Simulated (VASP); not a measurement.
# InSe (R3m) in VASP: further runs, part 2 of 2

VASP 6.6.1. Earlier steps stand in the parts before.

**3. Single point, PBE**

INCAR reads:

```
  PREC = Accurate
  ENCUT = 520
  EDIFF = 1E-7
  ISMEAR = -1
  SIGMA = 0.05
  LREAL = F
  LASPH = T
  NELM = 60
  ALGO = Normal
  ISIF = 2
  LWAVE = F
  LCHARG = T
  GGA = PE
  LELF = T
  LVHAR = T
  NBANDS = 27
```

KPOINTS reads:

```
Automatic mesh
0
Gamma
  6 6 6
```

POSCAR reads:

```
InSe
1.0
    2.0000000000      1.1547005384      8.4400000000
   -2.0000000000      1.1547005384      8.4400000000
    0.0000000000     -2.3094010768      8.4400000000
In Se
2 2
Direct
    0.8886000000      0.8886000000      0.8886000000
    0.0000000000      0.0000000000      0.0000000000
    0.1719000000      0.1719000000      0.1719000000
    0.3835000000      0.3835000000      0.3835000000
```

Potentials or basis: VASP PAW PBE potentials, release 64 (In_d, Se).

Started as:

```
$ cat potpaw_PBE.64/In_d/POTCAR potpaw_PBE.64/Se/POTCAR > POTCAR
$ mpirun -np 1 vasp_std > vasp.out
```

OUTCAR:

```text
PREC = Accurate
   ENCUT = 520
   EDIFF = 1E-7
   ISMEAR = -1
   LREAL = F
   LASPH = T
   NELM = 60
   ISIF = 2
   GGA = PE

 ion  position               nearest neighbor table
   1  0.889  0.889  0.889-   3 2.63   3 2.63   3 2.63   2 2.82
   2  0.000  0.000  0.000-   4 2.64   4 2.64   4 2.64   1 2.82
   3  0.172  0.172  0.172-   1 2.63   1 2.63   1 2.63
   4  0.383  0.383  0.383-   2 2.64   2 2.64   2 2.64

  LATTYP: Found a trigonal (rhomboedric) cell.
 ALAT       =     8.7502533297
[... 917 lines left out ...]
  FORCE on cell =-STRESS in cart. coord.  units (eV):
  Direction    XX          YY          ZZ          XY          YZ          ZX
  --------------------------------------------------------------------------------------
  -------------------------------------------------------------------------------------
  Total        2.3569123      2.3569123      1.4460270      0.0000000     -0.0000000      0.0000000
  in kB       32.2894721     32.2894721     19.8104316      0.0000000     -0.0000000      0.0000000
  external PRESSURE =      28.1297919 kB  Pullay stress =       0.0000000 kB

 VOLUME and BASIS-vectors are now :
 -----------------------------------------------------------------------------
  energy-cutoff  :      520.00
  volume of cell :      116.95
      direct lattice vectors                 reciprocal lattice vectors
     2.000000000  1.154700538  8.440000000     0.250000000  0.144337567  0.039494471
    -2.000000000  1.154700538  8.440000000    -0.250000000  0.144337567  0.039494471
     0.000000000 -2.309401077  8.440000000     0.000000000 -0.288675135  0.039494471

 POSITION                                       TOTAL-FORCE (eV/Angst)
 -----------------------------------------------------------------------------------
      0.00000      0.00000     22.49935         0.000000      0.000000      0.378761
      0.00000      0.00000      0.00000         0.000000     -0.000000     -0.362900
      0.00000      0.00000      4.35251         0.000000     -0.000000     -0.272555
      0.00000      0.00000      9.71022         0.000000      0.000000      0.256693
 -----------------------------------------------------------------------------------
    total drift:                               -0.000000      0.000000      0.000352

  FREE ENERGIE OF THE ION-ELECTRON SYSTEM (eV)
  ---------------------------------------------------
  free  energy   TOTEN  =       -14.1317979290 eV

  energy  without entropy=      -14.1317274559  energy(sigma->0) =      -14.13176269
```

OSZICAR:

```text
N       E                     dE             d eps       ncg     rms          rms(c)
DAV:   1     0.337488670613E+03    0.33749E+03   -0.17243E+04  1728   0.155E+03
DAV:   2     0.259216171444E+02   -0.31157E+03   -0.30205E+03  1745   0.383E+02
DAV:   3    -0.127824945897E+02   -0.38704E+02   -0.38084E+02  2168   0.145E+02
DAV:   4    -0.145101864676E+02   -0.17277E+01   -0.17226E+01  2074   0.317E+01
DAV:   5    -0.145800194603E+02   -0.69833E-01   -0.69821E-01  2572   0.621E+00    0.666E+00
DAV:   6    -0.141462332666E+02    0.43379E+00   -0.84483E-01  2399   0.147E+01    0.410E+00
DAV:   7    -0.141311804792E+02    0.15053E-01   -0.36903E-01  2399   0.411E+00    0.123E+00
DAV:   8    -0.141304161353E+02    0.76434E-03   -0.31968E-02  2611   0.198E+00    0.573E-01
DAV:   9    -0.141316185738E+02   -0.12024E-02   -0.59177E-03  2150   0.609E-01    0.154E-01
DAV:  10    -0.141316731497E+02   -0.54576E-04   -0.37200E-04  2338   0.140E-01    0.800E-02
DAV:  11    -0.141317954191E+02   -0.12227E-03   -0.17692E-04  2106   0.104E-01    0.236E-02
DAV:  12    -0.141317929492E+02    0.24699E-05   -0.15661E-05  2631   0.368E-02    0.158E-02
DAV:  13    -0.141317967748E+02   -0.38256E-05   -0.68182E-06  2154   0.156E-02    0.830E-03
DAV:  14    -0.141317978510E+02   -0.10762E-05   -0.28280E-06  1879   0.163E-02    0.303E-03
DAV:  15    -0.141317979563E+02   -0.10532E-06   -0.21503E-07  1841   0.368E-03    0.763E-04
DAV:  16    -0.141317979290E+02    0.27295E-07   -0.58493E-08  1352   0.140E-03
   1 F= -.14131798E+02 E0= -.14131763E+02  d E =-.704732E-04
```

stdout:

```text
POSCAR found type information on POSCAR InSe
 POSCAR found :  2 types and       4 ions
 scaLAPACK will be used
 LDA part: xc-table for (Slater+PW92), standard interpolation
 POSCAR, INCAR and KPOINTS ok, starting setup
 FFT: planning ... GRIDC
 FFT: planning ... GRID_SOFT
 FFT: planning ... GRID
 WAVECAR not read
 entering main loop
```

Wall time 4.9 min (1 thread of Intel Xeon 6975P-C (Granite Rapids), shared host); peak memory 0.67 GiB.

Results:

| Quantity | Value |
| --- | --- |
| Free energy | -14.1318 eV |
| Pressure | 2.8 GPa |
| Largest force | 0.379 eV/Å |
| Band gap on the k mesh | 0.43 eV |

Forces on the atoms (eV/Å):
```
In   0.000  0.000  0.379
In   0.000  0.000 -0.363
Se   0.000  0.000 -0.273
Se   0.000  0.000  0.257
```

Stress tensor (GPa, compression positive):
```
3.23 0.00 0.00
0.00 3.23 0.00
0.00 0.00 1.98
```

Caveat: spin-orbit coupling is left out, which moves the levels of the heavy elements. A k mesh can miss the band edges.

**4. Single point, PBEsol+D3(BJ)**

This run uses another cell than the first one, of 27.38 Å³/atom.

INCAR reads:

```
SYSTEM = InSe
PREC = Accurate
ENCUT = 520
EDIFF = 1E-6
ISMEAR = -1
SIGMA = 0.05
LREAL = .False.
LASPH = .True.
NELM = 60
ALGO = Normal
ISIF = 2
LWAVE = .False.
LCHARG = .False.
GGA = PS
IVDW = 12
NBANDS = 27
```

KPOINTS reads:

```
Automatic mesh
0
Gamma
  8 8 8
  0 0 0
```

POSCAR reads:

```
InSe
1.0
    1.9806051138      1.1435028956      8.0606131339
   -1.9806051138      1.1435028956      8.0606131339
    0.0000000000     -2.2870057913      8.0606131339
In Se
2 2
Direct
    0.8874681025      0.8874681025      0.8874681025
    0.0011455614      0.0011455614      0.0011455614
    0.1675928157      0.1675928157      0.1675928157
    0.3877935204      0.3877935204      0.3877935204
```

Started as:

```
$ cat potpaw_PBE.64/In_d/POTCAR potpaw_PBE.64/Se/POTCAR > POTCAR
$ mpirun -np 1 vasp_std > vasp.out
```

Wall time 4.6 min (1 thread of Intel Xeon 6975P-C (Granite Rapids), shared host); peak memory 0.6 GiB.

It converged, with:

| Quantity | Value |
| --- | --- |
| Free energy | -16.7950 eV |
| Pressure | 0.1 GPa |
| Largest force | 0.021 eV/Å |
| Band gap on the k mesh | 0.33 eV |
| Dispersion energy per atom | -0.309 eV |

Forces on the atoms (eV/Å):
```
In   0.000  0.000  0.021
In   0.000  0.000 -0.021
Se   0.000  0.000 -0.020
Se   0.000  0.000  0.020
```

Levels at points of the mesh, in eV from the valence-band top:
| k point | band 17 | band 18 | band 19 | band 20 | band 21 | band 22 |
| --- | --- | --- | --- | --- | --- | --- |
| (0.00, 0.00, 0.00) | -1.47 | -1.23 | -1.23 | 1.92 | 2.06 | 4.29 |
| (0.50, 0.00, 0.00) | -2.59 | -2.27 | -1.77 | 0.90 | 2.01 | 3.59 |
| (0.50, 0.50, 0.00) | -2.76 | -2.05 | -1.63 | 0.92 | 1.97 | 3.12 |
| (0.50, 0.50, 0.50) | -1.15 | -1.15 | 0.00 | 0.33 | 2.15 | 4.15 |

Caveat: the PAW data sets were made with another functional, which shifts forces and pressure a little; spin-orbit coupling is left out, which moves the levels of the heavy elements.

**5. Summary**

| level | spin | cell | k mesh | smearing | gap on the mesh (eV) | pressure (GPa) | largest force (eV/Å) |
| --- | --- | --- | --- | --- | --- | --- | --- |
| PBE | collinear | a = 8.750 Å, angles 26.4°, 4 atoms, atomic positions A | 8 × 8 × 8 | methfessel-paxton 0.1 eV | 0.43 | 2.8 | 0.38 |
| PBE | off | a = 8.750 Å, angles 26.4°, 4 atoms, atomic positions A | 6 × 6 × 6 | fermi-dirac 0.05 eV | 0.43 | 2.8 | 0.38 |
| PBEsol+D3(BJ) | off | a = 8.379 Å, angles 27.3°, 4 atoms, atomic positions B | 8 × 8 × 8 | fermi-dirac 0.05 eV | 0.33 | 0.1 | 0.02 |

Alike in all rows: task single point; potentials or basis VASP PAW PBE potentials, release 64 (In_d, Se); cutoff (eV) 520.

Caveats: spin-orbit coupling is left out, which moves the levels of the heavy elements; the PAW data sets were made with another functional, which shifts forces and pressure a little (at least some runs).

Total energies depend on the potentials used, so only differences within one code and one set of settings carry meaning.

**6. Comparison with measurements**

Step 4. Against the measured gap of InSe, 1.25 eV (300 K; “The Interaction of Hydrogen with the van der Waals Crystal γ-InSe”, 2020, pmc:7321205), the calculated 0.33 eV is off by -0.92 eV. Spin-orbit coupling on In, Se is left out. The value is that of PBEsol+D3(BJ) on a finite k mesh, which can miss the band edges, without temperature or zero-point motion. Semilocal functionals fall short of measured gaps as a rule.
